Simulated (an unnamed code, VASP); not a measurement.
HgTe: VASP beside the unnamed code

INCAR

```
SYSTEM = HgTe
PREC = Accurate
ENCUT = 520
EDIFF = 1E-6
ISMEAR = 0
SIGMA = 0.02
LREAL = .False.
LASPH = .True.
NELM = 100
ALGO = Normal
ISIF = 2
LWAVE = .False.
LCHARG = .False.
GGA = PE
NBANDS = 36
```

KPOINTS

```
regular mesh
0
Gamma
  1 1 1
  0 0 0
```

Contents of POSCAR:

```
HgTe
1.0
    4.6424429264      0.0059962511     -0.0007900577
   -2.3160285574      3.9718876761     -0.0128835687
   -0.0017688822     -0.0343290411     10.3483959056
Hg Te
3 3
Direct
    0.2920638526      0.2804832855     -0.0052256170
   -0.0067127915      0.6882725867      0.6532619996
    0.7269363640     -0.0221242107      0.3383654017
    0.4869528383      0.4755015998      0.4779970441
   -0.0017552248      0.5183156589      0.1756623985
    0.4991542618     -0.0173562254      0.8372897504
```

Input for the unnamed code:

```yaml
crystal:
  lattice:
    - [4.6424429264, 0.0059962511, -0.0007900577]
    - [-2.3160285574, 3.9718876761, -0.0128835687]
    - [-0.0017688822, -0.0343290411, 10.3483959056]
  atoms:
    - { symbol: Hg, position: [0.2920638526, 0.2804832855, -0.005225617] }
    - { symbol: Hg, position: [-0.0067127915, 0.6882725867, 0.6532619996] }
    - { symbol: Hg, position: [0.726936364, -0.0221242107, 0.3383654017] }
    - { symbol: Te, position: [0.4869528383, 0.4755015998, 0.4779970441] }
    - { symbol: Te, position: [-0.0017552248, 0.5183156589, 0.1756623985] }
    - { symbol: Te, position: [0.4991542618, -0.0173562254, 0.8372897504] }
basis:
  ecutwfc: 420
kpoints:
  mp_grid: { grid: [1, 1, 1] }
hamiltonian:
  xc: pbe
scf:
  occupations: { method: gaussian, width: 0.02 }
output:
  forces: true
  stress: true
  eigenvalues: true
```

Change from the starting cell: kmesh displaced: [1, 1, 1] Gamma-centred.

Alike in both runs: task single point; functional PBE; k mesh 1 × 1 × 1; occupations gaussian, width 0.02 eV; no spin polarisation.

|  | VASP | unnamed code |
| --- | --- | --- |
| version | VASP 6.6.1 | unnamed code |
| potentials or method | VASP PAW PBE potentials, release 64 (Hg, Te), cutoff 520 eV | scalar-relativistic, plane waves, PAW |
| valence electrons in the cell | 54 | 108 |

The unnamed code gave:

- gap on the k mesh at the Fermi level (eV): 0.78
- least direct gap on the mesh (eV): 0.78
- pressure (GPa): 20.9
- traceless stress, the component that is largest in VASP (GPa): -4.77
- rms of the force components (eV/Å): 1.039

Task: What did VASP give for the same quantities?

Result: gap on the k mesh at the Fermi level (eV): 0.76; least direct gap on the mesh (eV): 0.76; pressure (GPa): 21.4; traceless stress, the component that is largest in VASP (GPa): -4.87; rms of the force components (eV/Å): 1.058.

Atom by atom the forces differ by 0.031 eV/Å (rms over components). With one functional, cell and mesh, what is left measures potentials, basis and numerics. VASP's potentials hold 54 valence electrons a cell and the unnamed code's 108, so a difference there can come from the potentials and not from the codes.

The k mesh is coarse, so the values compare programs but aren't converged. Neither program's run includes spin-orbit coupling.

Run times:

|  | VASP | unnamed code |
| --- | --- | --- |
| wall time | not given | 6.3 s |
| run on | 1 core | 1 thread |
| processor | Intel Xeon 8259CL | AMD EPYC (Zen 3) |
| launch command | `mpirun -np 1 vasp_gam > vasp.out` | `dft run input.yaml --threads 1 --pin off --max-ram 2560MiB --backend cpu --events-out ev --progress --plain --runs-dir out` |

Each run was timed once on a host shared with other jobs, which can slow it. A time includes anything else that the run computed. The unnamed code was a development build.
